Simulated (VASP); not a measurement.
# MgGaF5 (Immm) in VASP: a series of runs

MgGaF5 is run at these levels: PBEsol; tasks: single point, relaxation of cell and atoms.

Program: VASP 6.6.1. These are calculated values, not measurements. Logs are shortened: lines on timing, memory, paths and dates and some standing lists are left out, and cuts for length are marked.

### Step 1. The cell of the first run

It takes space group Immm (No. 71, orthorhombic). Conventional cell: a = 3.547 Å, b = 6.450 Å, c = 7.676 Å, α = 90.00°, β = 90.00°, γ = 90.00°. Within 2.4 Å of Mg (site symmetry mmm) lie 6 F at 1.77 to 2.07 Å. Ga (site symmetry mmm) has 6 F at 1.77 to 2.13 Å within 2.3 Å. Within 3.0 Å of F (site symmetry m2m) lie 1 Mg at 2.04 Å and 2 Ga at 2.13 Å and 9 F at 2.36 to 2.91 Å. F (site symmetry mm2) has 1 Ga at 1.77 Å and 1 Mg at 2.07 Å within 2.3 Å. Within 2.4 Å of F (site symmetry mmm) lie 2 Mg at 1.77 Å.

### Step 2. Single point, PBEsol

Contents of INCAR:

```
PREC = Accurate
ENCUT = 520
EDIFF = 1E-7
ISMEAR = -1
SIGMA = 0.03
LREAL = F
LASPH = T
NELM = 60
ALGO = Normal
ISIF = 2
LWAVE = F
LCHARG = T
GGA = PS
LELF = T
LVHAR = T
NBANDS = 34
```

Contents of KPOINTS:

```
regular mesh
0
Gamma
  6 6 6
```

Contents of POSCAR:

```
MgGaF5
1.0
   -1.7733511766      3.2251454478      3.8379904726
    1.7733511766     -3.2251454478      3.8379904726
    1.7733511766      3.2251454478     -3.8379904726
Mg Ga F
1 1 5
Direct
    0.5000000000      0.5000000000      0.0000000000
    0.0000000000      0.0000000000      0.0000000000
    0.8167166353      0.5000000000      0.3167166353
    0.1832833647      0.5000000000      0.6832833647
    0.2301806516      0.2301806516      0.0000000000
    0.7698193484      0.7698193484      0.0000000000
    0.5000000000      0.0000000000      0.5000000000
```

Potentials or basis: VASP PAW PBE potentials, release 64 (Mg, Ga_d, F).

Started as:

```bash
$ cat potpaw_PBE.64/Mg/POTCAR potpaw_PBE.64/Ga_d/POTCAR potpaw_PBE.64/F/POTCAR > POTCAR
$ mpirun -np 1 vasp_std > vasp.out
```

OUTCAR:

```text
PREC = Accurate
   ENCUT = 520
   EDIFF = 1E-7
   ISMEAR = -1
   LREAL = F
   LASPH = T
   NELM = 60
   ISIF = 2
   GGA = PS

 ion  position               nearest neighbor table
   1  0.500  0.500  0.000-   7 1.77   7 1.77   3 2.04   4 2.04   5 2.07   6 2.07
   2  0.000  0.000  0.000-   5 1.77   6 1.77   4 2.13   3 2.13   4 2.13   3 2.13
   3  0.817  0.500  0.317-   1 2.04   2 2.13   2 2.13
   4  0.183  0.500  0.683-   1 2.04   2 2.13   2 2.13
   5  0.230  0.230  0.000-   2 1.77   1 2.07
   6  0.770  0.770  0.000-   2 1.77   1 2.07
   7  0.500  0.000  0.500-   1 1.77   1 1.77

  LATTYP: Found a body centered orthorhombic cell.
 ALAT       =     3.5467023532
 B/A-ratio  =     1.8186727425
 C/A-ratio  =     2.1642585649

  Lattice vectors:

 A1 = (  -1.7733511766,   3.2251454478,   3.8379904726)
 A2 = (   1.7733511766,  -3.2251454478,   3.8379904726)
 A3 = (   1.7733511766,   3.2251454478,  -3.8379904726)

Analysis of symmetry for initial positions (statically):
=====================================================================
 Subroutine PRICEL returns:
 Original cell was already a primitive cell.

 Routine SETGRP: Setting up the symmetry group for a
 body centered orthorhombic supercell.

 Subroutine GETGRP returns: Found  8 space group operations
 (whereof  8 operations were pure point group operations)
 out of a pool of  8 trial point group operations.

The static configuration has the point symmetry D_2h.

Analysis of symmetry for dynamics (positions and initial velocities):
=====================================================================
 Subroutine PRICEL returns:
 Original cell was already a primitive cell.

 Routine SETGRP: Setting up the symmetry group for a
 body centered orthorhombic supercell.

 Subroutine GETGRP returns: Found  8 space group operations
 (whereof  8 operations were pure point group operations)
 out of a pool of  8 trial point group operations.

The dynamic configuration has the point symmetry D_2h.

 Subroutine INISYM returns: Found  8 space group operations
 (whereof  8 operations are pure point group operations),
 and found     1 'primitive' translations

----------------------------------------------------------------------------------------
[... 102 lines left out ...]
   NELM   =     60;   NELMIN=  2; NELMDL= -5     # of ELM steps
   EDIFF  = 0.1E-06   stopping-criterion for ELM
   LREAL  =      F    real-space projection
   EDIFFG = 0.1E-05   stopping-criterion for IOM
   NSW    =      0    number of steps for IOM
   IBRION =     -1    ionic relax: 0-MD 1-quasi-New 2-CG
   NFREE  =      0    steps in history (QN), initial steepest desc. (CG)
   ISIF   =      2    stress and relaxation
   ISYM   =      2    0-nonsym 1-usesym 2-fastsym
   POTIM  = 0.5000    time-step for ionic-motion
   TEBEG  =    0.0;   TEEND  =   0.0 temperature during run
   PSTRESS=    0.0 pullay stress
   NELECT =      50.0000    total number of electrons
   NUPDOWN=      -1.0000    fix difference up-down
   EMIN   =  10.00;   EMAX   =-10.00  energy-range for DOS
   EFERMI =   0.00;   METHOD = LEGACY
   ISMEAR =    -1;   SIGMA  =   0.03  broadening in eV -4-tet -1-fermi 0-gaus
   EFERMI_NEDOS =   21; number of points for ismear=-14 and -15
   IALGO  =     38    algorithm
   IMIX   =      4    mixing-type and parameters
     AMIX     =   0.40;   BMIX     =  1.00
     AMIX_MAG =   1.60;   BMIX_MAG =  1.00
  volume/ion in A,a.u.               =      12.54        84.65
  Fermi-wavevector in a.u.,A,eV,Ry     =   1.356945  2.564254 25.052397  1.841299
  Thomas-Fermi vector in A             =   2.483905
   LORBIT       =      0    0 simple, 1 ext, 2 COOP (PROOUT), +10 PAW based schemes
   GGA     = PS    functional components
   LHFCALC =     F    Hartree Fock is set to
   AEXX    =    0.0000 exact exchange contribution
   IVDW    =     0    specifies the selected vdW correction
   LEPSILON=     F    determine dielectric tensor
   LRPA    =     F    only Hartree local field effects (RPA)
 non-spin polarized calculation
  energy-cutoff  :      520.00
  volume of cell :       87.80
 maximum number of plane-waves:      2380
   NGX = 19   NGY = 19   NGZ = 19

 number of electron      49.9999996 magnetization

 Free energy of the ion-electron system (eV)
  ---------------------------------------------------
  ext. energy  EPLUGINS =         0.00000000
  ---------------------------------------------------
  free energy    TOTEN  =       -34.88529244 eV

  energy without entropy =      -34.88529244  energy(sigma->0) =      -34.88529244

 E-fermi :  -1.3428     XC(G=0):  -9.5351

 val. band max:       -1.9725259098   @ k =   0.5000   0.5000   0.0000
 cond. band min:       2.4583001429   @ k =   0.0000   0.0000   0.0000
 fundamental gap:      4.4308260527
 Fermi energy:        -1.3427994081

 k-point     1 :       0.0000    0.0000    0.0000
  band No.  band energies     occupation
      1     -23.0256      2.00000
      2     -22.3641      2.00000
      3     -22.2051      2.00000
      4     -21.9266      2.00000
      5     -21.5295      2.00000
      6     -14.0405      2.00000
[... 877 lines left out ...]
     33      13.2902      0.00000
     34      13.7622      0.00000

 [... further k-points ...]

------------------------ aborting loop because EDIFF is reached ----------------------------------------

  FORCE on cell =-STRESS in cart. coord.  units (eV):
  Direction    XX          YY          ZZ          XY          YZ          ZX
  --------------------------------------------------------------------------------------
  -------------------------------------------------------------------------------------
  Total        0.0193224     -0.1935436     -0.0260940     -0.0000000      0.0000000      0.0000000
  in kB        0.3525855     -3.5316812     -0.4761490     -0.0000000      0.0000000      0.0000000
  external PRESSURE =      -1.2184149 kB  Pullay stress =       0.0000000 kB

 VOLUME and BASIS-vectors are now :
 -----------------------------------------------------------------------------
  energy-cutoff  :      520.00
  volume of cell :       87.80
      direct lattice vectors                 reciprocal lattice vectors
    -1.773351177  3.225145448  3.837990473     0.000000000  0.155031768  0.130276509
     1.773351177 -3.225145448  3.837990473     0.281952050  0.000000000  0.130276509
     1.773351177  3.225145448 -3.837990473     0.281952050  0.155031768  0.000000000

 POSITION                                       TOTAL-FORCE (eV/Angst)
 -----------------------------------------------------------------------------------
      0.00000      0.00000      3.83799         0.000000     -0.000000     -0.000000
      0.00000      0.00000      0.00000         0.000000     -0.000000     -0.000000
      0.00000      2.04291      3.83799         0.000000     -0.049993     -0.000000
      1.77335      1.18223      0.00000         0.000000      0.049993     -0.000000
      0.00000      0.00000      1.76686        -0.000000     -0.000000      0.115372
      0.00000      0.00000      5.90912         0.000000      0.000000     -0.115372
      0.00000      3.22515      0.00000         0.000000     -0.000000     -0.000000
 -----------------------------------------------------------------------------------
    total drift:                                0.000000      0.000000     -0.000000

  FREE ENERGIE OF THE ION-ELECTRON SYSTEM (eV)
  ---------------------------------------------------
  free  energy   TOTEN  =       -34.8852924416 eV

  energy  without entropy=      -34.8852924416  energy(sigma->0) =      -34.88529244
```

stdout:

```text
POSCAR found type information on POSCAR MgGaF
 POSCAR found :  3 types and       7 ions
 scaLAPACK will be used
 -----------------------------------------------------------------------------
|                                                                             |
|                                                                             |
|     You enforced a specific xc type in the INCAR file but a different       |
|     I HOPE YOU KNOW WHAT YOU ARE DOING!                                     |
|                                                                             |
 -----------------------------------------------------------------------------

 LDA part: xc-table for (Slater+PW92), standard interpolation
 POSCAR, INCAR and KPOINTS ok, starting setup
 FFT: planning ... GRIDC
 FFT: planning ... GRID_SOFT
 FFT: planning ... GRID
 WAVECAR not read
 entering main loop
```

Run time: 1.8 min. Hardware: 1 thread of AMD EPYC 9R45 (Zen 5), shared host; peak memory 0.28 GiB.

Results:

```
Free energy            : -34.8853 eV
Pressure               : -0.1 GPa
Largest force          : 0.115 eV/Å
Band gap on the k mesh : 4.43 eV (least direct gap 4.63 eV)
```

Forces in eV/Å, atoms in the order of the input:
```
Mg   0.000  0.000  0.000
Ga   0.000  0.000  0.000
F    0.000 -0.050  0.000
F    0.000  0.050  0.000
F    0.000  0.000  0.115
F    0.000  0.000 -0.115
F    0.000  0.000  0.000
```

Stress tensor (GPa, compression positive):
```
 0.04  0.00  0.00
 0.00 -0.35  0.00
 0.00  0.00 -0.05
```

Caveat: the PAW data sets were made with another functional, which shifts forces and pressure a little.

### Step 3. Relaxation of cell and atoms, PBEsol

This run uses another cell than the first one, of 12.21 Å³/atom.

Contents of INCAR:

```
PREC = Accurate ; ENCUT = 600
EDIFF = 1E-6 ; ISMEAR = -1
SIGMA = 0.03 ; LREAL = F
LASPH = T ; NELM = 80
ALGO = Normal ; ISIF = 3
LWAVE = F ; LCHARG = F
GGA = PS ; IBRION = 2
NSW = 100 ; EDIFFG = -0.01
```

KPOINTS is that of step 2.

Contents of POSCAR:

```
MgGaF5
1.0
   -1.8166241800      3.1249712900      3.7641873300
    1.8166241800     -3.1249712900      3.7641873300
    1.8166241800      3.1249712900     -3.7641873300
Mg Ga F
1 1 5
Direct
    0.5000000000      0.5000000000      0.0000000000
    0.0000000000      0.0000000000      0.0000000000
    0.7917972200      0.5000000000      0.2917972200
    0.2082027800      0.5000000000      0.7082027800
    0.2605996100      0.2605996100      0.0000000000
    0.7394003900      0.7394003900      0.0000000000
    0.5000000000      0.0000000000      0.5000000000
```

Potentials or basis: VASP PAW PBE potentials, release 64 (Mg, Ga_d, F).

Started as:

```bash
$ cat potpaw_PBE.64/Mg/POTCAR potpaw_PBE.64/Ga_d/POTCAR potpaw_PBE.64/F/POTCAR > POTCAR
$ mpirun -np 1 vasp_std > vasp.out
```

OUTCAR:

```text
PREC = Accurate
   ENCUT = 600
   EDIFF = 1E-6
   ISMEAR = -1
   LREAL = F
   LASPH = T
   NELM = 80
   ISIF = 3
   GGA = PS
   IBRION = 2
   NSW = 100
   EDIFFG = -0.01

 ion  position               nearest neighbor table
   1  0.500  0.500  0.000-   5 1.80   6 1.80   7 1.82   7 1.82   3 1.82   4 1.82
   2  0.000  0.000  0.000-   5 1.96   6 1.96   4 2.23   3 2.23   4 2.23   3 2.23
   3  0.792  0.500  0.292-   1 1.82   2 2.23   2 2.23
   4  0.208  0.500  0.708-   1 1.82   2 2.23   2 2.23
   5  0.261  0.261  0.000-   1 1.80   2 1.96
   6  0.739  0.739  0.000-   1 1.80   2 1.96
   7  0.500  0.000  0.500-   1 1.82   1 1.82

  LATTYP: Found a body centered orthorhombic cell.
 ALAT       =     3.6332483600
 B/A-ratio  =     1.7202079133
 C/A-ratio  =     2.0720781830

  Lattice vectors:

 A1 = (  -1.8166241800,   3.1249712900,   3.7641873300)
 A2 = (   1.8166241800,  -3.1249712900,   3.7641873300)
 A3 = (   1.8166241800,   3.1249712900,  -3.7641873300)

Analysis of symmetry for initial positions (statically):
=====================================================================
 Subroutine PRICEL returns:
 Original cell was already a primitive cell.

 Routine SETGRP: Setting up the symmetry group for a
 body centered orthorhombic supercell.

 Subroutine GETGRP returns: Found  8 space group operations
 (whereof  8 operations were pure point group operations)
 out of a pool of  8 trial point group operations.
[... 294 lines left out ...]

[... ionic steps 4 to 9 ...]

--------------------------------------- Ionic step       10  -------------------------------------------

 number of electron      49.9999969 magnetization

------------------------ aborting loop because EDIFF is reached ----------------------------------------
[... 77 lines left out ...]
--------------------------------------- Ionic step       12  -------------------------------------------

 number of electron      49.9999968 magnetization

 Free energy of the ion-electron system (eV)
  ---------------------------------------------------
  ext. energy  EPLUGINS =         0.00000000
  ---------------------------------------------------
  free energy    TOTEN  =       -34.89123607 eV

  energy without entropy =      -34.89123607  energy(sigma->0) =      -34.89123607

 E-fermi :  -1.2200     XC(G=0):  -9.5687

 val. band max:       -1.9174090479   @ k =   0.5000   0.5000   0.0000
 cond. band min:       2.4787023039   @ k =   0.0000   0.0000   0.0000
 fundamental gap:      4.3961113518
 Fermi energy:        -1.2200079267

 k-point     1 :       0.0000    0.0000    0.0000
  band No.  band energies     occupation
      1     -23.0049      2.00000
      2     -22.3377      2.00000
      3     -22.1810      2.00000
      4     -21.9063      2.00000
      5     -21.4678      2.00000
      6     -14.0212      2.00000
[... 781 lines left out ...]
     29       9.8981      0.00000
     30      11.2496      0.00000

 [... further k-points ...]

------------------------ aborting loop because EDIFF is reached ----------------------------------------

  FORCE on cell =-STRESS in cart. coord.  units (eV):
  Direction    XX          YY          ZZ          XY          YZ          ZX
  --------------------------------------------------------------------------------------
  -------------------------------------------------------------------------------------
  Total        0.0194105     -0.0068993      0.0430730      0.0000000      0.0000000      0.0000000
  in kB        0.3563228     -0.1266511      0.7906999      0.0000000      0.0000000      0.0000000
  external PRESSURE =       0.3401238 kB  Pullay stress =       0.0000000 kB
[... 22 lines left out ...]
  FREE ENERGIE OF THE ION-ELECTRON SYSTEM (eV)
  ---------------------------------------------------
  free  energy   TOTEN  =       -34.8912360741 eV

  energy  without entropy=      -34.8912360741  energy(sigma->0) =      -34.89123607

 reached required accuracy - stopping structural energy minimisation
```

OSZICAR:

```text
N       E                     dE             d eps       ncg     rms          rms(c)
DAV:   1     0.642841909072E+03    0.64284E+03   -0.28040E+04  3004   0.243E+03
DAV:   2     0.318655328914E+02   -0.61098E+03   -0.58443E+03  3574   0.647E+02
DAV:   3    -0.354496318338E+02   -0.67315E+02   -0.66803E+02  3120   0.184E+02
[... 100 lines left out ...]
DAV:   1    -0.348913056263E+02   -0.84782E-04   -0.11488E-02  2964   0.864E-01    0.729E-02
DAV:   2    -0.348912466737E+02    0.58953E-04   -0.49123E-04  2934   0.177E-01    0.228E-02
DAV:   3    -0.348912382978E+02    0.83758E-05   -0.25622E-05  3860   0.544E-02    0.861E-03
DAV:   4    -0.348912361273E+02    0.21705E-05   -0.37061E-06  2906   0.300E-02    0.330E-03
DAV:   5    -0.348912360741E+02    0.53249E-07   -0.14498E-06  1652   0.106E-02
  12 F= -.34891236E+02 E0= -.34891236E+02  d E =-.157167E-04
```

CONTCAR:

```text
MgGaF5
   1.00000000000000
    -1.7735381460428965    3.2160291990396379    3.8254617848875649
     1.7735381460428965   -3.2160291990396379    3.8254617848875649
     1.7735381460428965    3.2160291990396379   -3.8254617848875649
  Mg              Ga              F
     1     1     5
Direct
     0.5000000000000000    0.5000000000000000    0.0000000000000000
     0.0000000000000000    0.0000000000000000    0.0000000000000000
     0.8164016429494776    0.5000000000000000    0.3164016429494774
     0.1835983570505225    0.5000000000000000    0.6835983570505224
     0.2312525127212721    0.2312525127212721    0.0000000000000000
     0.7687474872787279    0.7687474872787279    1.0000000000000000
     0.5000000000000000    0.0000000000000000    0.5000000000000000

  0.00000000E+00  0.00000000E+00  0.00000000E+00
  0.00000000E+00  0.00000000E+00  0.00000000E+00
  0.00000000E+00  0.00000000E+00  0.00000000E+00
  0.00000000E+00  0.00000000E+00  0.00000000E+00
  0.00000000E+00  0.00000000E+00  0.00000000E+00
  0.00000000E+00  0.00000000E+00  0.00000000E+00
  0.00000000E+00  0.00000000E+00  0.00000000E+00
```

Wall time 11 min (1 thread of AMD EPYC 9R45 (Zen 5), shared host); peak memory 0.33 GiB.

Results:

* Free energy: -34.8912 eV
* Relaxed volume: 12.47 Å³/atom
* Relaxed cell: a = 5.303 Å, b = 5.303 Å, c = 5.303 Å, α = 140.92°, β = 105.33°, γ = 87.66°
* Space group after relaxing (to 0.1 Å): Immm (No. 71)
* Energy gained by relaxing: 237.0 meV/atom
* Ionic steps: 12
* Pressure after relaxing: 0.0 GPa
* Largest force after relaxing: 0.006 eV/Å
* Band gap on the k mesh: 4.40 eV (least direct gap 4.61 eV)

Forces in eV/Å, atoms in the order of the input:
```
Mg   0.000  0.000  0.000
Ga   0.000  0.000  0.000
F    0.000 -0.006  0.000
F    0.000  0.006  0.000
F    0.000  0.000  0.005
F    0.000  0.000 -0.005
F    0.000  0.000  0.000
```

Step by step:
| step | energy change (eV) | largest force (eV/Å) | pressure (GPa) | volume (Å³) |
| --- | --- | --- | --- | --- |
| 1 | 0.0000 | 4.9340 | -0.06 | 85.48 |
| 2 | -1.5582 | 1.3642 | 3.98 | 85.37 |
| 3 | -1.6213 | 0.1702 | 1.55 | 85.40 |
| 4 | -1.6214 | 0.1533 | 1.77 | 85.39 |
| 5 | -1.6522 | 0.3496 | -0.44 | 87.00 |
| 6 | -1.6527 | 0.2980 | -0.21 | 86.82 |
| 7 | -1.6580 | 0.0683 | 0.27 | 86.94 |
| 8 | -1.6581 | 0.0754 | 0.31 | 86.95 |
| 9 | -1.6587 | 0.0230 | 0.02 | 87.26 |
| 10 | -1.6588 | 0.0112 | -0.08 | 87.33 |
| 11 | -1.6588 | 0.0129 | -0.04 | 87.32 |
| 12 | -1.6588 | 0.0055 | 0.03 | 87.28 |

Final structure:
```cif
data_structure
_symmetry_space_group_name_H-M 'P 1'
_symmetry_Int_Tables_number 1
_cell_length_a 5.3031
_cell_length_b 5.3031
_cell_length_c 5.3031
_cell_angle_alpha 140.923
_cell_angle_beta 105.334
_cell_angle_gamma 87.665
_cell_volume 87.28
loop_
_atom_site_label
_atom_site_type_symbol
_atom_site_fract_x
_atom_site_fract_y
_atom_site_fract_z
_atom_site_occupancy
Mg1 Mg 0.50000 0.50000 0.00000 1
Ga1 Ga 0.00000 0.00000 0.00000 1
F1 F 0.81640 0.50000 0.31640 1
F2 F 0.18360 0.50000 0.68360 1
F3 F 0.23125 0.23125 0.00000 1
F4 F 0.76875 0.76875 0.00000 1
F5 F 0.50000 0.00000 0.50000 1
```

Caveat: the PAW data sets were made with another functional, which shifts forces and pressure a little. A k mesh can miss the band edges.
